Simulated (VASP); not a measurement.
A run of VASP 6.6.1 is set up as follows.

INCAR

```
PREC = Accurate ; ENCUT = 500
EDIFF = 1E-6 ; ISMEAR = 0
SIGMA = 0.1 ; LREAL = F
LASPH = T ; NELM = 120
ALGO = Normal ; ISIF = 2
LWAVE = F ; LCHARG = F
GGA = PS ; NBANDS = 30
GGA_COMPAT = F
```

Contents of KPOINTS:

```
regular mesh
0
Gamma
  6 6 4
```

Contents of POSCAR:

```
Ta
1.0
    2.7922747574     -1.8454800085      0.0000000000
    2.7922747574      1.8454800085      0.0000000000
    0.0000000000      0.0000000000      7.5281728814
Ta
4
Direct
    0.8500000000      0.1500000000      0.1170000000
    0.6500000000      0.3500000000      0.6170000000
    0.1500000000      0.8500000000      0.8830000000
    0.3500000000      0.6500000000      0.3830000000
```

Potentials or basis: VASP PAW PBE potentials, release 64 (Ta_pv).

The run is started by

```sh
$ cat potpaw_PBE.64/Ta_pv/POTCAR > POTCAR
$ mpirun -np 1 vasp_std > vasp.out
```

Question: Predict the largest force.

Answer: 9.008 eV/Å.

Question: What does it give for the pressure?

Answer: 13.5 GPa.

Question: Predict the band gap on the k mesh.

Answer: Zero (bands 22 and 23 overlap by 1.31 eV).

Stress tensor (GPa, compression positive):
```
-32.21   0.00   0.00
  0.00  11.08   0.00
  0.00   0.00  61.73
```

Caveat: atoms lie so close that the PAW spheres overlap strongly, which falsifies energies and pressures; the stress differs along the axes, from -32 to 62 GPa; the PAW data sets were made with another functional, which shifts forces and pressure a little; spin-orbit coupling is left out, which moves the levels of the heavy elements.

Run time: the PBEsol single point behind this (4 atoms in its input) took 99 s on one MPI rank of Intel Xeon 8481C. The host was shared, so the time is rough.
